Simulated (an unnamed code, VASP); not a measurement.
Ta2Ti: VASP beside the unnamed code

```
Ti Ta
1.0
     2.75972    0.00000    0.00000
     0.00000    2.75972    0.00000
     0.00000    0.00000    5.72100
Ti Ta
1 2
Direct
  0.00000 0.00000 0.00000
  0.50000 0.50000 0.28432
  0.50000 0.50000 0.71568
```

Change from the starting cell: species swapped into the Ga2Cu type (P4/mmm, No. 123).

Alike in both runs: task relaxation of cell and atoms; functional PBE; k mesh 6 × 6 × 4; occupations gaussian, width 0.1 eV; no spin polarisation.

|  | VASP | unnamed code |
| --- | --- | --- |
| version | VASP 6.6.1 | unnamed code |
| potentials or method | VASP PAW PBE potentials, release 64 (Ti_sv, Ta_pv), cutoff 600 eV | scalar-relativistic, plane waves, PAW |
| valence electrons in the cell | 34 | 38 |

```tsv
	VASP	unnamed code	unnamed code less VASP
gap on the k mesh at the Fermi level, each at its own relaxed structure (eV)	none	none	-
relaxed volume (Å³/atom)	18.83	18.82	-0.010
relaxed cell length with the largest relative difference (Å)	7.271	7.290	+0.0189
```

A gap of «none» marks a metal or a gap that the smearing closes. VASP's potentials hold 34 valence electrons a cell and the unnamed code's 38, so a difference there can come from the potentials and not from the codes.

The k mesh is coarse, so the values compare programs but aren't converged. Spin-orbit coupling is off throughout. Noted on VASP's run: the volume moved by over 15 %.

How long it took:

|  | VASP | unnamed code |
| --- | --- | --- |
| wall time | not given | 32 s |
| run on | 1 core | 1 thread |
| processor | Intel Xeon Platinum 8375C (Ice Lake) | Intel Xeon at 2.7 GHz |
| launch command | `mpirun -np 1 vasp_std > vasp.out` | `dft run input.yaml --threads 1 --pin off --max-ram 2560MiB --backend cpu --events-out ev --progress --plain --runs-dir out` |

Each time is that of a single run on a shared host, so it is rough. The unnamed code's time covers its whole relaxation, of 14 steps. The unnamed code was a development build. These times show the scale of the cost.
